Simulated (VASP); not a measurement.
# Ge3Pd in VASP: notebook

Ge3Pd is run at these levels: PBE; tasks: single point.

Everything below comes from runs of VASP 6.6.1. Logs are shortened: lines on timing, memory, paths and dates and some standing lists are left out, and cuts for length are marked.

### Step 1. The cell of the first run

It takes space group Pm-3m (No. 221, cubic). The conventional cell has a = 4.223 Å, b = 4.223 Å, c = 4.223 Å, α = 90.00°, β = 90.00°, γ = 90.00°. Pd (site symmetry m-3m) has 12 Ge at 2.99 Å within 3.9 Å. Ge (site symmetry 4/mmm) has 4 Pd at 2.99 Å and 8 Ge at 2.99 Å within 3.9 Å.

### Step 2. Single point, PBE

INCAR reads:

```
SYSTEM = Ge3Pd
PREC     = Accurate       ! precision mode
ENCUT    = 520            ! plane-wave cutoff, eV
EDIFF    = 1E-6           ! SCF threshold, eV
ISMEAR   = -1             ! smearing method
SIGMA    = 0.05           ! smearing width, eV
LREAL    = .FALSE.        ! projectors in reciprocal space
LASPH    = .TRUE.         ! aspherical terms in the spheres
NELM     = 60             ! most SCF steps
ALGO     = Normal         ! electronic algorithm
ISIF     = 2              ! what is computed and relaxed
LWAVE    = .FALSE.        ! write WAVECAR
LCHARG   = .FALSE.        ! write CHGCAR
GGA      = PE             ! functional
NBANDS   = 34             ! bands
```

KPOINTS reads:

```
Automatic mesh
0
G
  7 7 7
  0 0 0
```

POSCAR reads:

```
Ge3Pd
1.0
    4.2232597616      0.0000000000      0.0000000000
    0.0000000000      4.2232597616      0.0000000000
    0.0000000000      0.0000000000      4.2232597616
Pd Ge
1 3
Direct
    0.0000000000      0.0000000000      0.0000000000
    0.5000000000      0.5000000000      0.0000000000
    0.5000000000      0.0000000000      0.5000000000
    0.0000000000      0.5000000000      0.5000000000
```

Potentials or basis: VASP PAW PBE potentials, release 64 (Pd, Ge_d).

Launch:

```console
$ cat potpaw_PBE.64/Pd/POTCAR potpaw_PBE.64/Ge_d/POTCAR > POTCAR
$ mpirun -np 1 vasp_std > vasp.out
```

OUTCAR:

```text
SYSTEM = Ge3Pd
   PREC = Accurate
   ENCUT = 520
   EDIFF = 1E-6
   ISMEAR = -1
   LREAL = .FALSE.
   LASPH = .TRUE.
   NELM = 60
   ISIF = 2
   GGA = PE

 ion  position               nearest neighbor table
   1  0.000  0.000  0.000-   2 2.99   3 2.99   4 2.99   3 2.99   4 2.99   2 2.99   4 2.99   4 2.99
                             2 2.99   3 2.99   3 2.99   2 2.99
   2  0.500  0.500  0.000-   1 2.99   1 2.99   1 2.99   1 2.99
   3  0.500  0.000  0.500-   1 2.99   1 2.99   1 2.99   1 2.99
   4  0.000  0.500  0.500-   1 2.99   1 2.99   1 2.99   1 2.99

  LATTYP: Found a simple cubic cell.
 ALAT       =     4.2232597616

  Lattice vectors:

 A1 = (   4.2232597616,   0.0000000000,   0.0000000000)
 A2 = (   0.0000000000,   4.2232597616,   0.0000000000)
 A3 = (   0.0000000000,   0.0000000000,   4.2232597616)

Analysis of symmetry for initial positions (statically):
=====================================================================
 Subroutine PRICEL returns:
 Original cell was already a primitive cell.

 Routine SETGRP: Setting up the symmetry group for a
 simple cubic supercell.

 Subroutine GETGRP returns: Found 48 space group operations
 (whereof 48 operations were pure point group operations)
 out of a pool of 48 trial point group operations.

The static configuration has the point symmetry O_h .

Analysis of symmetry for dynamics (positions and initial velocities):
=====================================================================
 Subroutine PRICEL returns:
 Original cell was already a primitive cell.

 Routine SETGRP: Setting up the symmetry group for a
 simple cubic supercell.

 Subroutine GETGRP returns: Found 48 space group operations
 (whereof 48 operations were pure point group operations)
 out of a pool of 48 trial point group operations.

The dynamic configuration has the point symmetry O_h .

 Subroutine INISYM returns: Found 48 space group operations
 (whereof 48 operations are pure point group operations),
 and found     1 'primitive' translations

----------------------------------------------------------------------------------------

                                     Primitive cell

  volume of cell :      75.3257
[... 82 lines left out ...]
   ISPIN  =      1    spin polarized calculation?
   LNONCOLLINEAR =      F non collinear calculations
   LSORBIT =      F    spin-orbit coupling
   LASPH  =      T    aspherical Exc in radial PAW
   ENCUT  =  520.0 eV  38.22 Ry    6.18 a.u.   7.85  7.85  7.85*2*pi/ulx,y,z
   NELM   =     60;   NELMIN=  2; NELMDL= -5     # of ELM steps
   EDIFF  = 0.1E-05   stopping-criterion for ELM
   LREAL  =      F    real-space projection
   EDIFFG = 0.1E-04   stopping-criterion for IOM
   NSW    =      0    number of steps for IOM
   IBRION =     -1    ionic relax: 0-MD 1-quasi-New 2-CG
   NFREE  =      0    steps in history (QN), initial steepest desc. (CG)
   ISIF   =      2    stress and relaxation
   ISYM   =      2    0-nonsym 1-usesym 2-fastsym
   POTIM  = 0.5000    time-step for ionic-motion
   TEBEG  =    0.0;   TEEND  =   0.0 temperature during run
   PSTRESS=    0.0 pullay stress
   NELECT =      52.0000    total number of electrons
   NUPDOWN=      -1.0000    fix difference up-down
   EMIN   =  10.00;   EMAX   =-10.00  energy-range for DOS
   EFERMI =   0.00;   METHOD = LEGACY
   ISMEAR =    -1;   SIGMA  =   0.05  broadening in eV -4-tet -1-fermi 0-gaus
   EFERMI_NEDOS =   21; number of points for ismear=-14 and -15
   IALGO  =     38    algorithm
   IMIX   =      4    mixing-type and parameters
     AMIX     =   0.40;   BMIX     =  1.00
     AMIX_MAG =   1.60;   BMIX_MAG =  1.00
  volume/ion in A,a.u.               =      18.83       127.08
  Fermi-wavevector in a.u.,A,eV,Ry     =   1.446865  2.734179 28.482704  2.093420
  Thomas-Fermi vector in A             =   2.564885
   LORBIT       =      0    0 simple, 1 ext, 2 COOP (PROOUT), +10 PAW based schemes
   GGA     = PE    functional components
   LHFCALC =     F    Hartree Fock is set to
   AEXX    =    0.0000 exact exchange contribution
   IVDW    =     0    specifies the selected vdW correction
   LEPSILON=     F    determine dielectric tensor
   LRPA    =     F    only Hartree local field effects (RPA)
 non-spin polarized calculation
  energy-cutoff  :      520.00
  volume of cell :       75.33
 maximum number of plane-waves:      2043
 NGX is ok and might be reduce to    32
   NGX = 15   NGY = 15   NGZ = 15

 number of electron      52.0000034 magnetization

 Free energy of the ion-electron system (eV)
  ---------------------------------------------------
  ext. energy  EPLUGINS =         0.00000000
  ---------------------------------------------------
  free energy    TOTEN  =       -18.41830177 eV

  energy without entropy =      -18.39746408  energy(sigma->0) =      -18.40788293

 E-fermi :   6.8177     XC(G=0): -11.4017

 val. band max:        6.7959381448   @ k =   0.4286   0.4286   0.1429
 cond. band min:       6.8594660856   @ k =   0.2857   0.1429   0.0000
 fundamental gap:      0.0635279407
 Fermi energy:         6.8177279416

 k-point     1 :       0.0000    0.0000    0.0000
  band No.  band energies     occupation
      1     -17.8927      2.00000
      2     -17.8927      2.00000
      3     -17.8927      2.00000
      4     -17.8830      2.00000
      5     -17.8371      2.00000
      6     -17.8371      2.00000
[... 729 lines left out ...]
     33      13.9246      0.00000
     34      18.2686      0.00000

------------------------ aborting loop because EDIFF is reached ----------------------------------------

  FORCE on cell =-STRESS in cart. coord.  units (eV):
  Direction    XX          YY          ZZ          XY          YZ          ZX
  --------------------------------------------------------------------------------------
  -------------------------------------------------------------------------------------
  Total       -2.0844540     -2.0844540     -2.0844540     -0.0000000      0.0000000     -0.0000000
  in kB      -44.3363068    -44.3363068    -44.3363068     -0.0000000      0.0000000     -0.0000000
  external PRESSURE =     -44.3363068 kB  Pullay stress =       0.0000000 kB

 VOLUME and BASIS-vectors are now :
 -----------------------------------------------------------------------------
  energy-cutoff  :      520.00
  volume of cell :       75.33
      direct lattice vectors                 reciprocal lattice vectors
     4.223259762  0.000000000  0.000000000     0.236783920  0.000000000  0.000000000
     0.000000000  4.223259762  0.000000000     0.000000000  0.236783920  0.000000000
     0.000000000  0.000000000  4.223259762     0.000000000  0.000000000  0.236783920

 POSITION                                       TOTAL-FORCE (eV/Angst)
 -----------------------------------------------------------------------------------
      0.00000      0.00000      0.00000         0.000000      0.000000      0.000000
      2.11163      2.11163      0.00000         0.000000      0.000000      0.000000
      2.11163      0.00000      2.11163         0.000000      0.000000      0.000000
      0.00000      2.11163      2.11163         0.000000      0.000000      0.000000
 -----------------------------------------------------------------------------------
    total drift:                                0.000000     -0.000000     -0.000000

  FREE ENERGIE OF THE ION-ELECTRON SYSTEM (eV)
  ---------------------------------------------------
  free  energy   TOTEN  =       -18.4183017721 eV

  energy  without entropy=      -18.3974640849  energy(sigma->0) =      -18.40788293
```

OSZICAR:

```text
N       E                     dE             d eps       ncg     rms          rms(c)
DAV:   1     0.464537067287E+03    0.46454E+03   -0.24778E+04  1646   0.408E+03
DAV:   2     0.590426350915E+02   -0.40549E+03   -0.39093E+03  1360   0.812E+02
DAV:   3    -0.147637739253E+02   -0.73806E+02   -0.72493E+02  1572   0.197E+02
DAV:   4    -0.184434557051E+02   -0.36797E+01   -0.36600E+01  1514   0.492E+01
DAV:   5    -0.185321141708E+02   -0.88658E-01   -0.88623E-01  1546   0.838E+00    0.410E+00
DAV:   6    -0.184620646283E+02    0.70050E-01   -0.43895E-01  1468   0.475E+00    0.252E+00
DAV:   7    -0.184301612095E+02    0.31903E-01   -0.10686E-01  1650   0.271E+00    0.151E+00
DAV:   8    -0.184186721925E+02    0.11489E-01   -0.41442E-02  1538   0.128E+00    0.186E-01
DAV:   9    -0.184183766651E+02    0.29553E-03   -0.43096E-03  1694   0.901E-01    0.978E-02
DAV:  10    -0.184182967466E+02    0.79919E-04   -0.53909E-04  1424   0.179E-01    0.235E-02
DAV:  11    -0.184183008563E+02   -0.41097E-05   -0.56666E-05  1648   0.798E-02    0.895E-03
DAV:  12    -0.184183017721E+02   -0.91581E-06   -0.75094E-06  1460   0.292E-02
   1 F= -.18418302E+02 E0= -.18407883E+02  d E =-.208377E-01
```

stdout:

```text
POSCAR found type information on POSCAR PdGe
 POSCAR found :  2 types and       4 ions
 scaLAPACK will be used
 LDA part: xc-table for (Slater+PW92), standard interpolation
 POSCAR, INCAR and KPOINTS ok, starting setup
 FFT: planning ... GRIDC
 FFT: planning ... GRID_SOFT
 FFT: planning ... GRID
 WAVECAR not read
 entering main loop
```

It took 15 s on 1 thread of Intel Xeon 6975P-C (Granite Rapids), shared host; peak memory 0.19 GiB.

What came out:

- Free energy: -18.4183 eV
- Pressure: -4.4 GPa
- Band gap on the k mesh: zero (bands 26 and 27 overlap by 1.49 eV)

Caveat: the cell stands under tension.

(Part 1 of 2 ends here.)
